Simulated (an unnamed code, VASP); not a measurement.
**One calculation of GaN, two programs**

Contents of INCAR:

```
SYSTEM = GaN
ALGO = Normal
EDIFF = 1E-7
EDIFFG = -0.05
ENCUT = 600
GGA = PE
IBRION = 2
ISIF = 3
ISMEAR = 0
LASPH = .True.
LCHARG = .False.
LREAL = .False.
LWAVE = .False.
NELM = 60
NSW = 80
PREC = Accurate
SIGMA = 0.1
```

The input KPOINTS:

```
k-points
0
Gamma
  12 12 8
  0 0 0
```

The input POSCAR:

```
GaN
1.0
    2.4887843092      0.0000000000      0.0000000000
   -1.2443921546      2.1553504363      0.0000000000
    0.0000000000      0.0000000000      2.4033883778
Ga N
1 1
Direct
    0.6666666667      0.3333333333      0.0000000000
    0.3333333333      0.6666666667      0.5000000000
```

Input for the unnamed code:

```yaml
crystal:
  lattice:
    - [2.4887843092, 0.0, 0.0]
    - [-1.2443921546, 2.1553504363, 0.0]
    - [0.0, 0.0, 2.4033883778]
  atoms:
    - { symbol: Ga, position: [0.6666666667, 0.3333333333, 0.0] }
    - { symbol: "N", position: [0.3333333333, 0.6666666667, 0.5] }
basis:
  ecutwfc: 420
kpoints:
  mp_grid: { grid: [12, 12, 8] }
hamiltonian:
  xc: pbe
scf:
  occupations: { method: gaussian, width: 0.1 }
output:
  forces: true
  stress: true
  eigenvalues: true
relax:
  adjacent_minimum: "off"
  f_tol: 0.05
  max_steps: 60
  cell: { stress_tol: 0.5 }
```

Alike in both runs: task relaxation of cell and atoms; functional PBE; k mesh 12 × 12 × 8; occupations gaussian, width 0.1 eV; no spin polarisation.

|  | VASP | unnamed code |
| --- | --- | --- |
| version | VASP 6.6.1 | unnamed code |
| potentials or method | VASP PAW PBE potentials, release 64 (Ga_d, N), cutoff 600 eV | scalar-relativistic, plane waves, PAW |
| valence electrons in the cell | 18 | 18 |

The unnamed code gave:

* gap on the k mesh at the Fermi level, each at its own relaxed structure (eV): none
* relaxed volume (Å³/atom): 10.35
* relaxed length of the cell vector where the two differ most (Å): 2.987

Problem. Estimate VASP's values.

Solution. gap on the k mesh at the Fermi level, each at its own relaxed structure (eV): none; relaxed volume (Å³/atom): 10.25; relaxed length of the cell vector where the two differ most (Å): 2.973.

A gap of «none» marks a metal or a gap that the smearing closes.

Noted on VASP's run: the volume moved by over 15 %.

How long it took:

- unnamed code: 60 s of wall time on 1 thread of an Intel Xeon at 2.5 GHz (Skylake/Cascade Lake), started by `dft run input.yaml --threads 1 --pin off --max-ram 2560MiB --backend cpu --events-out ev --progress --plain --runs-dir out`.

Each time is that of a single run on a host shared with other jobs, which can slow it. The unnamed code's time covers its whole relaxation, of 11 steps. The unnamed code was a development build.
